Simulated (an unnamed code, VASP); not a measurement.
# Cd: VASP beside the unnamed code

INCAR

```
SYSTEM = Cd
PREC = Accurate ; ENCUT = 520
EDIFF = 1E-7 ; ISMEAR = -1
SIGMA = 0.01 ; LREAL = .False.
LASPH = .True. ; NELM = 150
ALGO = Normal ; ISIF = 2
LWAVE = .False. ; LCHARG = .False.
ISPIN = 2 ; MAGMOM = 0.01
LORBIT = 11 ; GGA = PE
NBANDS = 16 ; ISYM = 0
```

KPOINTS

```
Automatic mesh
0
Gamma
  1 1 1
  0 0 0
```

File POSCAR:

```
Cd
1.0
   14.0000000000      0.0000000000      0.0000000000
    0.0000000000     14.4000000000      0.0000000000
    0.0000000000      0.0000000000     14.8000000000
Cd
1
Direct
    0.5000000000      0.5000000000      0.5000000000
```

Input for the unnamed code:

```yaml
crystal:
  lattice:
    - [14.0, 0.0, 0.0]
    - [0.0, 14.4, 0.0]
    - [0.0, 0.0, 14.8]
  atoms:
    - { symbol: Cd, position: [0.5, 0.5, 0.5], spin: 0.01 }
  symmetry: { detect: false, time_reversal: true }
hamiltonian:
  xc: pbe
  pseudopotentials:
    kind: paw
    paw:
      Cd: "pseudopotentials/Cd.paw"
basis:
  ecutwfc: 420
  fft_grid_basis: typed
kpoints:
  mp_grid: { grid: [1, 1, 1], shift: [0, 0, 0] }
magnetization:
  spin_polarized: true
scf:
  occupations: { method: fermi_dirac, width: 0.01 }
```

Alike in both runs: task single point; functional PBE; k mesh 1 × 1 × 1; occupations fermi-dirac, width 0.01 eV; collinear spin.

|  | VASP | unnamed code |
| --- | --- | --- |
| version | VASP 6.6.1 | unnamed code |
| potentials or method | VASP PAW PBE potentials, release 64 (Cd) | plane waves (420 eV) with PAW, scalar-relativistic |
| plane-wave cutoff (eV) | 520 | 420 |
| valence electrons in the cell | 12 | 20 |

```csv
,VASP,unnamed code,unnamed code less VASP
gap on the k mesh at the Fermi level (eV),4.48,4.48,-0.002
net moment per atom (μB),0.00,0.00,0.000
```

VASP's potentials hold 12 valence electrons a cell and the unnamed code's 20, so a difference there can come from the potentials and not from the codes. The unnamed code's warnings: seeded moment not kept.
